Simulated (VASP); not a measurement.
# W24Se48F (a cell with a defect) in VASP: notebook, part 2 of 2

VASP 6.6.1. Earlier steps stand in the parts before.

### 3 Single point, PBE, collinear spin

The input, INCAR:

```
PREC = Accurate
ENCUT = 520
EDIFF = 1E-7
ISMEAR = -1
SIGMA = 0.01
LREAL = Auto
LASPH = True
NELM = 150
ALGO = Normal
ISIF = 2
LWAVE = False
LCHARG = False
ISPIN = 2
MAGMOM = 0.04 0.01 0.01 0.02 0.01 0.01 0.02 0.02 0.04 0.04 0.01 0.04 0.01 0.02 0.01 0.01 0.04 0.01 0.01 0.04 0.02 0.02 0.02 0.02 0 0.01 0.01 0 0 0 0 0 0 0 0.01 0.01 0.01 0 0 0 0 0 0.01 0 0 0 0 0 0.01 0 0 0 0 0 0 0 0 0.01 0 0 0 0 0 0 0.01 0 0 0 0 0 0.01 0 0.04
LORBIT = 11
NUPDOWN = 1.0
LMAXMIX = 4
GGA = PE
NBANDS = 362
LUSENCCL = False
```

The input, KPOINTS:

```
Automatic mesh
0
Gamma
  1 1 1
  0.25 0.25 0.25
```

The input, POSCAR:

```
W24Se48F
1.0
    9.7497821000      5.6290394300      0.0000000000
   -9.7497821900      5.6290392600      0.0000000000
    0.0000000000      0.0000000000     12.8261208300
W Se F
24 48 1
Direct
   -0.0015624901      0.1672513236      0.7455362468
    0.1673320832      0.0007922756      0.7466671393
    0.3337901751      0.3335371924      0.7469458527
   -0.0009182539      0.3322230065      0.2527162256
    0.1662633093      0.1658593002      0.2530838749
    0.3325468919     -0.0004498072      0.2530819408
    0.0003970373      0.6673539081      0.7472192280
    0.1674434556      0.5006836588      0.7472473913
    0.3337499613      0.8318332694      0.7455095978
   -0.0028516972      0.8304358331      0.2546723795
    0.1659192732      0.6658016856      0.2527147593
    0.3325204189      0.5012427523      0.2544840153
    0.5001086343      0.1672462691      0.7469363352
    0.6672516373      0.0009286233      0.7473142627
    0.8338392367      0.3338955181      0.7473018079
    0.4990867288      0.3323874543      0.2533427889
    0.6679831007      0.1658734380      0.2544643617
    0.8324889769     -0.0007463460      0.2527062662
    0.5004134803      0.6672932677      0.7473109594
    0.6692611318      0.5026914850      0.7453538475
    0.8338936098      0.8338374209      0.7472207263
    0.4989465882      0.8324347680      0.2527366023
    0.6659573567      0.6657069230      0.2527664707
    0.8324115175      0.4992258928      0.2527905219
    0.0003148691      0.3334319524      0.8790223539
    0.1641085244      0.1669044508      0.8765326508
    0.3334690145     -0.0024629992      0.8764600023
   -0.0006646641      0.1661058341      0.3846885252
    0.1657084831     -0.0010156803      0.3851141788
    0.3328307993      0.3332140218      0.3852446610
   -0.0000244288      0.3345390880      0.6148303243
    0.1664544212      0.1670314928      0.6147473589
    0.3335802457     -0.0000747679      0.6147454151
   -0.0000982327      0.1660150906      0.1206224925
    0.1630241825     -0.0036823845      0.1235435714
    0.3329091829      0.3355708225      0.1235415479
    0.0007563045      0.8342131198      0.8792723114
    0.1672661994      0.6673494012      0.8790809384
    0.3336229024      0.4999200120      0.8793911021
   -0.0007522958      0.6649721527      0.3853148887
    0.1652083640      0.4995940421      0.3851734892
    0.3328023473      0.8326239532      0.3846901526
   -0.0000670732      0.8334040841      0.6152390162
    0.1659107903      0.6658087178      0.6147123083
    0.3335787180      0.5004583354      0.6153006462
   -0.0008037482      0.6662081593      0.1209145585
    0.1663774144      0.4993231345      0.1209614565
    0.3327244692      0.8331720055      0.1206432448
    0.5033536863      0.3367861500      0.8764626272
    0.6664786654      0.1671345588      0.8793829340
    0.8339398284      0.0007292958      0.8790997502
    0.4999204434      0.1660942787      0.3852188906
    0.6663311721     -0.0014519158      0.3851804761
    0.8339837095      0.3337014546      0.3852820113
    0.5006710145      0.3341193904      0.6149010446
    0.6670183888      0.1670120364      0.6153164642
    0.8323264890     -0.0005902922      0.6147732835
    0.5022502570      0.1661882936      0.1235497323
    0.6660309411     -0.0003080577      0.1209635156
    0.8324040310      0.3323735668      0.1208631289
    0.4999409465      0.8337789047      0.8790275868
    0.6671251038      0.6668745970      0.8791106078
    0.8334307583      0.5005885799      0.8791488251
    0.5004446634      0.6672916769      0.3852376910
    0.6664241000      0.4997235112      0.3847967314
    0.8316728713      0.8325701329      0.3852630717
    0.5011530687      0.8335211717      0.6148776437
    0.6670553628      0.6681032076      0.6147054241
    0.8346564513      0.5005387973      0.6146852926
    0.4990669961      0.6657113444      0.1209250836
    0.6656006175      0.4988718200      0.1207099482
    0.8329431496      0.8325358366      0.1209158826
    0.3332241575      0.1665048556      0.0000410664
```

Potentials or basis: VASP PAW PBE potentials, release 64 (W_sv, Se, F).

On the command line:

```sh
cat potpaw_PBE.64/W_sv/POTCAR potpaw_PBE.64/Se/POTCAR potpaw_PBE.64/F/POTCAR > POTCAR
mpirun -np 1 vasp_std > vasp.out
```

OUTCAR:

```text
PREC = Accurate
   ENCUT = 520
   EDIFF = 1E-7
   ISMEAR = -1
   LREAL = Auto
   LASPH = True
   NELM = 150
   ISIF = 2
   ISPIN = 2
   LORBIT = 11
   NUPDOWN = 1.0
   GGA = PE

 ion  position               nearest neighbor table
   1  0.998  0.167  0.746-  26 2.51  31 2.51  57 2.52  25 2.53  32 2.53  51 2.53  14 3.23  15 3.23
                            21 3.25   8 3.25   2 3.27   3 3.27
   2  0.167  0.001  0.747-  27 2.52  26 2.52  32 2.53  33 2.53  43 2.53  37 2.53   3 3.24  13 3.24
                             7 3.25  21 3.25   1 3.27   9 3.27
   3  0.334  0.334  0.747-  49 2.52  26 2.52  55 2.53  45 2.53  39 2.53  32 2.53  13 3.24   2 3.24
                             8 3.25  19 3.25   1 3.27  20 3.27
   4  0.999  0.332  0.253-  28 2.52  54 2.53  60 2.53  34 2.53  47 2.53  41 2.53  17 3.23  18 3.25
                            12 3.25   5 3.25  11 3.25  24 3.25
   5  0.166  0.166  0.253-  35 2.52  36 2.52  29 2.53  28 2.53  34 2.53  30 2.53   6 3.24  16 3.24
                             4 3.25  18 3.25  12 3.27  10 3.27
   6  0.333  1.000  0.253-  35 2.52  58 2.52  29 2.53  42 2.53  48 2.53  52 2.53   5 3.24  16 3.25
                            22 3.25  11 3.25  10 3.27  17 3.27
   7  0.000  0.667  0.747-  43 2.52  38 2.53  37 2.53  63 2.53  44 2.53  69 2.53  20 3.23  21 3.25
                             9 3.25   2 3.25  15 3.25   8 3.25
   8  0.167  0.501  0.747-  45 2.52  44 2.53  38 2.53  39 2.53  25 2.53  31 2.53   9 3.23  19 3.25
                             1 3.25   3 3.25  15 3.25   7 3.25
   9  0.334  0.832  0.746-  27 2.51  67 2.51  44 2.52  61 2.53  33 2.53  38 2.53   8 3.23  19 3.23
[... 77 lines left out ...]
  71  0.666  0.499  0.121-  23 2.53  24 2.53  16 2.53
  72  0.833  0.833  0.121-  18 2.53  23 2.53  10 2.53
  73  0.333  0.167  0.000-

  LATTYP: Found a hexagonal cell.
 ALAT       =    11.2580786950
 C/A-ratio  =     1.1392815042

  Lattice vectors:

 A1 = (   9.7497821000,   5.6290394300,   0.0000000000)
 A2 = (  -9.7497821900,   5.6290392600,   0.0000000000)
 A3 = (   0.0000000000,   0.0000000000,  12.8261208300)

Analysis of symmetry for initial positions (statically):
=====================================================================
 Subroutine PRICEL returns:
 Original cell was already a primitive cell.

[... 2301 lines left out ...]
      3     -67.5992      1.00000
      4     -67.5992      1.00000
      5     -67.5963      1.00000
      6     -67.5963      1.00000
[... 1969 lines left out ...]
    326       8.5470      0.00000
    327       8.5887      0.00000
 [bands above 327 left out]

------------------------ aborting loop because EDIFF is reached ----------------------------------------

  FORCE on cell =-STRESS in cart. coord.  units (eV):
  Direction    XX          YY          ZZ          XY          YZ          ZX
  --------------------------------------------------------------------------------------
  -------------------------------------------------------------------------------------
  Total       59.0941840     58.1572195     49.2238263      0.0124555     -0.4648419     -0.0141130
  in kB       67.2513187     66.1850191     56.0184945      0.0141748     -0.5290069     -0.0160611
  external PRESSURE =      63.1516108 kB  Pullay stress =       0.0000000 kB

 VOLUME and BASIS-vectors are now :
 -----------------------------------------------------------------------------
  energy-cutoff  :      520.00
  volume of cell :     1407.84
      direct lattice vectors                 reciprocal lattice vectors
     9.749782100  5.629039430  0.000000000     0.051283196  0.088825103 -0.000000000
    -9.749782190  5.629039260  0.000000000    -0.051283198  0.088825103  0.000000000
     0.000000000  0.000000000 12.826120830     0.000000000 -0.000000000  0.077965896

 POSITION                                       TOTAL-FORCE (eV/Angst)
 -----------------------------------------------------------------------------------
      8.10388      6.56171      9.56234         0.011512     -0.053359     -0.012043
      1.62373      0.94638      9.57684        -0.000448     -0.028907      0.034556
      0.00247      3.75641      9.58042        -0.014267     -0.040462     -0.014587
      6.50173      7.49397      3.24137        -0.021237      0.058221     -0.018086
      0.00394      1.86953      3.24608        -0.012164      0.042296      0.013341
     -6.50314      7.49843      3.24606         0.015492      0.041373      0.012760
[... 65 lines left out ...]
      0.00397      9.37505      1.55088         0.001851     -0.009824     -0.037026
      1.62548      2.81299      0.00053        -0.001778     -0.000315     -0.001865
 -----------------------------------------------------------------------------------
    total drift:                               -0.002135     -0.015868      0.008646

  FREE ENERGIE OF THE ION-ELECTRON SYSTEM (eV)
  ---------------------------------------------------
  free  energy   TOTEN  =      -519.7354233256 eV

  energy  without entropy=     -519.7351384310  energy(sigma->0) =     -519.73528088

 total charge

# of ion       s       p       d       tot
------------------------------------------
    1        2.318   6.288   3.407  12.013
    2        2.316   6.285   3.396  11.997
    3        2.316   6.285   3.396  11.997
    4        2.315   6.284   3.397  11.996
    5        2.316   6.285   3.396  11.997
    6        2.316   6.285   3.396  11.997
[... 65 lines left out ...]
   72        1.477   2.354   0.073   3.904
   73        1.755   4.312   0.000   6.067
--------------------------------------------------
tot        128.351 267.988  85.219 481.557

 magnetization (x)

# of ion       s       p       d       tot
------------------------------------------
    1        0.001   0.001   0.043   0.045
    2        0.001   0.000   0.013   0.014
    3        0.001   0.000   0.013   0.014
    4        0.001   0.000   0.018   0.019
    5        0.001   0.000   0.013   0.014
    6        0.001   0.000   0.013   0.014
[... 65 lines left out ...]
   72        0.000   0.002   0.000   0.003
   73        0.000   0.032   0.000   0.033
--------------------------------------------------
tot          0.053   0.186   0.565   0.804
```

Wall time 21 min (1 × NVIDIA H100 80GB with 1 thread of AMD EPYC 7R13 (Zen 3), shared host); peak memory 4.6 GiB.

Results:

* Free energy: -519.7354 eV
* Pressure: 6.3 GPa
* Largest force: 0.075 eV/Å
* Net moment: 1.00 μB per cell
* Site moments: W +0.04, +0.01, +0.02 (each value once); Se +0.00, +0.01 (each value once); F +0.03 μB
* Valence electrons inside the program's atomic spheres: W 12.01, 12.00, 11.99 (each value once); Se 3.90, 3.91 (each value once); F 6.07

Forces in eV/Å, atoms in the order of the input:
```
W    0.012 -0.053 -0.012
W    0.000 -0.029  0.035
W   -0.014 -0.040 -0.015
W   -0.021  0.058 -0.018
W   -0.012  0.042  0.013
W    0.015  0.041  0.013
W    0.004 -0.060  0.019
W   -0.027 -0.058  0.019
W   -0.012 -0.048 -0.014
W    0.000  0.036 -0.052
W   -0.006  0.070 -0.013
W    0.021  0.055  0.014
W    0.011 -0.041 -0.017
W    0.026 -0.059  0.015
W   -0.008 -0.071  0.011
W    0.001  0.022 -0.035
W   -0.017  0.050  0.016
W    0.012  0.073 -0.014
W    0.009 -0.071  0.011
W   -0.002 -0.040  0.049
W   -0.006 -0.057  0.020
W    0.024  0.055 -0.020
W   -0.008  0.060 -0.019
W    0.007  0.061 -0.020
Se  -0.003  0.017  0.065
Se  -0.006  0.020  0.054
Se   0.006  0.017  0.063
Se   0.007 -0.039  0.026
Se  -0.004 -0.026  0.061
Se  -0.019 -0.032  0.040
Se  -0.002  0.036 -0.050
Se  -0.016  0.025 -0.039
Se   0.020  0.026 -0.037
Se   0.004 -0.024 -0.047
Se   0.003  0.001 -0.070
Se  -0.007 -0.021 -0.061
Se   0.003  0.022  0.050
Se   0.006  0.015  0.046
Se   0.007  0.025  0.043
Se   0.014 -0.030  0.036
Se  -0.009 -0.031  0.052
Se  -0.009 -0.039  0.028
Se  -0.003  0.029 -0.047
Se   0.010  0.023 -0.034
Se   0.003  0.041 -0.028
Se  -0.003 -0.007 -0.035
Se  -0.005 -0.018 -0.061
Se  -0.008 -0.025 -0.049
Se  -0.004 -0.001  0.072
Se  -0.004  0.025  0.053
Se  -0.006  0.015  0.046
Se   0.014 -0.027  0.042
Se   0.005 -0.031  0.052
Se   0.005 -0.024  0.034
Se   0.000  0.029 -0.054
Se  -0.008  0.042 -0.027
Se  -0.003  0.027 -0.038
Se   0.007 -0.019 -0.063
Se   0.003 -0.018 -0.065
Se   0.008 -0.015 -0.040
Se   0.005  0.017  0.066
Se   0.002  0.009  0.039
Se   0.001  0.012  0.031
Se  -0.007 -0.027  0.038
Se   0.001 -0.033  0.046
Se  -0.014 -0.030  0.043
Se   0.008  0.030 -0.053
Se  -0.016  0.032 -0.040
Se   0.016  0.034 -0.039
Se  -0.007 -0.016 -0.047
Se  -0.001 -0.020 -0.052
Se   0.002 -0.010 -0.037
F   -0.002  0.000 -0.002
```

Caveat: the total moment is fixed, so each spin has its own Fermi level and the state may be an excited one.

### 4 Single point, PBE, collinear spin

The input, INCAR:

```
  PREC = Accurate
  ENCUT = 520
  EDIFF = 1E-6
  ISMEAR = -1
  SIGMA = 0.01
  LREAL = Auto
  LASPH = True
  NELM = 150
  ALGO = Normal
  ISIF = 2
  LWAVE = False
  LCHARG = False
  ISPIN = 2
  MAGMOM = 0.01 0 0.05 0.01 0 0.05 0.01 0.01 0.01 0.01 0 0.01 -0.01 0.01 0 -0.01 0.04 0.01 0.01 0.05 0 0.01 0.01 0 0 0 0 0 0 0 0 0 0 0 0.01 0 0 0 0.01 0 0 0 0 0 0 0 0 0.01 0.07 0 0 0.01 0 0 0.01 0 0 0.07 0.01 0 0 0.01 0.01 0 0 0 0 0 0 0 0 0 0.23
  LORBIT = 11
  NUPDOWN = 1.0
  LMAXMIX = 4
  GGA = PE
  NBANDS = 362
  LUSENCCL = False
```

KPOINTS is that of step 3.

The input, POSCAR:

```
W24Se48F
1.0
    9.7497821000      5.6290394300      0.0000000000
   -9.7497821900      5.6290392600      0.0000000000
    0.0000000000      0.0000000000     12.8261208300
W Se F
24 48 1
Direct
    0.0003396968      0.1672958368      0.7476716559
    0.1671080823      0.0003007646      0.7476410153
    0.3315360560      0.3337087168      0.7458925521
    0.0010676332      0.3324070351      0.2541233662
    0.1656125998      0.1658112694      0.2523186896
    0.3302299442     -0.0030178111      0.2543217114
    0.0023732709      0.6691216015      0.7457147899
    0.1669956545      0.5002972526      0.7477083779
    0.3335482472      0.8338506001      0.7476410933
   -0.0009455602      0.8322590018      0.2523927572
    0.1655012564      0.6658052519      0.2523880012
    0.3322595366      0.4988083824      0.2523542420
    0.5004079173      0.1671502114      0.7469718340
    0.6669596016     -0.0017182143      0.7458939555
    0.8332502109      0.3336986333      0.7472130605
    0.4993594441      0.3324142741      0.2528182171
    0.6656530640      0.1661138984      0.2528011425
    0.8320527890     -0.0009854181      0.2523528386
    0.5005493343      0.6670872039      0.7476764898
    0.6669559025      0.4999940126      0.7472285757
    0.8335497654      0.8337436082      0.7477113406
    0.4990554266      0.8323689193      0.2523199370
    0.6656506570      0.6678253662      0.2541392712
    0.8321900457      0.4989544911      0.2530552334
   -0.0004799712      0.3335128234      0.8797542257
    0.1670624480      0.1671954750      0.8794840739
    0.3339868854      0.0007352325      0.8797178157
   -0.0005408134      0.1650964253      0.3847952211
    0.1647716106     -0.0008745529      0.3849039835
    0.3323934832      0.3326587168      0.3843579103
    0.0002100112      0.3334478145      0.6156690011
    0.1654642538      0.1657956443      0.6151598059
    0.3330294185     -0.0002205933      0.6155771573
   -0.0008466160      0.1662634762      0.1205642782
    0.1660414180     -0.0009288777      0.1205281800
    0.3330864426      0.3325926849      0.1202730756
    0.0002818057      0.8333169281      0.8795063722
    0.1665622834      0.6670298723      0.8795053586
    0.3334480958      0.4998379636      0.8794623994
   -0.0004269955      0.6663221557      0.3844492084
    0.1671349119      0.5003068660      0.3848664819
    0.3323751777      0.8315159662      0.3849035936
    0.0002283391      0.8345860551      0.6151297890
    0.1678336291      0.6669839578      0.6151297110
    0.3331456921      0.5010186700      0.6152248294
   -0.0013832547      0.6653720506      0.1203158009
    0.1655439354      0.4989172274      0.1205370681
    0.3323213464      0.8327914980      0.1205250614
    0.4972367229      0.3333556214      0.8767813861
    0.6666112295      0.1639724049      0.8767767082
    0.8330864793      0.0002002756      0.8794645824
    0.4987500608      0.1654947140      0.3848467565
    0.6659075885     -0.0008513127      0.3843508934
    0.8330642253      0.3326710903      0.3849456173
    0.4995456798      0.3334403234      0.6150789552
    0.6666842409      0.1662877229      0.6150718604
    0.8342598141     -0.0001121663      0.6152245955
    0.4961061940      0.1628632578      0.1232741388
    0.6658358225     -0.0001693182      0.1202632519
    0.8353642675      0.3327506726      0.1232351559
    0.5004421672      0.8338119689      0.8794875044
    0.6667652915      0.6662738898      0.8797655308
    0.8364942516      0.5032373632      0.8767645455
    0.4983428374      0.6662178651      0.3848030956
    0.6659198466      0.4998165400      0.3849599630
    0.8335599106      0.8338960130      0.3848739666
    0.4990446131      0.8322125641      0.6151608194
    0.6666973779      0.6669632238      0.6156802282
    0.8338602482      0.5006150524      0.6151844431
    0.4995195641      0.6659105586      0.1205695799
    0.6659906756      0.5021370604      0.1232520745
    0.8321605856      0.8322887859      0.1205436172
    0.6662585150      0.3330391674      0.0000021830
```

On the command line:

```sh
cat potpaw_PBE.64/W_sv/POTCAR potpaw_PBE.64/Se/POTCAR potpaw_PBE.64/F/POTCAR > POTCAR
mpirun -np 1 vasp_std > vasp.out
```

It took 20 min on 1 × NVIDIA H100 80GB with 1 thread of AMD EPYC 7R13 (Zen 3), shared host; peak memory 4.6 GiB.

Results (log left out):

```
Free energy                                           : -519.7374 eV
Pressure                                              : 6.3 GPa
Largest force                                         : 0.074 eV/Å
Net moment                                            : 1.00 μB per cell
Site moments                                          : W +0.02, +0.04, +0.01 (each value once); Se +0.01, +0.00 (each value once); F +0.03 μB
Valence electrons inside the program's atomic spheres : W 12.00, 12.01, 11.99 (each value once); Se 3.90, 3.91 (each value once); F 6.07
```

Forces in eV/Å, atoms in the order of the input:
```
W    0.023 -0.054  0.018
W   -0.009 -0.061  0.018
W    0.013 -0.055 -0.012
W   -0.014  0.054  0.013
W    0.011  0.073 -0.010
W    0.001  0.035 -0.049
W   -0.001 -0.033  0.050
W   -0.011 -0.072  0.011
W    0.008 -0.060  0.018
W   -0.007  0.060 -0.018
W    0.009  0.061 -0.018
W   -0.023  0.056 -0.017
W   -0.001 -0.019  0.040
W   -0.013 -0.055 -0.013
W    0.010 -0.043 -0.008
W   -0.011  0.043  0.009
W    0.013  0.043  0.011
W    0.024  0.055 -0.018
W   -0.024 -0.053  0.018
W   -0.013 -0.043 -0.011
W    0.009 -0.072  0.011
W   -0.009  0.073 -0.011
W    0.014  0.055  0.013
W    0.002  0.019 -0.040
Se  -0.006  0.028  0.038
Se  -0.005  0.016  0.035
Se   0.001  0.019  0.039
Se   0.000 -0.033  0.060
Se  -0.012 -0.029  0.050
Se   0.008 -0.034  0.037
Se  -0.007  0.035 -0.032
Se  -0.003  0.031 -0.044
Se  -0.002  0.025 -0.050
Se   0.003 -0.018 -0.054
Se   0.002 -0.008 -0.030
Se   0.005 -0.030 -0.039
Se   0.005  0.011  0.025
Se  -0.002  0.011  0.025
Se   0.001  0.020  0.049
Se  -0.001 -0.031  0.051
Se   0.005 -0.030  0.034
Se   0.010 -0.031  0.051
Se  -0.013  0.031 -0.048
Se   0.015  0.031 -0.048
Se  -0.002  0.033 -0.059
Se   0.000 -0.015 -0.040
Se   0.005 -0.015 -0.038
Se  -0.003 -0.010 -0.030
Se  -0.004  0.018  0.053
Se   0.004  0.021  0.051
Se   0.003  0.020  0.049
Se  -0.001 -0.018  0.063
Se  -0.007 -0.034  0.038
Se   0.012 -0.031  0.037
Se  -0.013  0.021 -0.035
Se   0.011  0.022 -0.034
Se   0.004  0.033 -0.058
Se   0.000  0.002 -0.068
Se  -0.005 -0.029 -0.038
Se   0.004 -0.018 -0.049
Se   0.006  0.016  0.035
Se   0.007  0.027  0.037
Se   0.000 -0.003  0.073
Se   0.001 -0.032  0.059
Se  -0.017 -0.029  0.038
Se  -0.006 -0.030  0.034
Se   0.002  0.031 -0.043
Se   0.007  0.035 -0.033
Se   0.000  0.021 -0.054
Se  -0.003 -0.018 -0.052
Se  -0.003 -0.021 -0.050
Se  -0.006 -0.016 -0.037
F    0.000 -0.002  0.001
```

Stress tensor (GPa, compression positive):
```
 6.72  0.00  0.00
 0.00  6.62 -0.06
 0.00 -0.06  5.59
```

Caveat: the total moment is fixed, so each spin has its own Fermi level and the state may be an excited one.
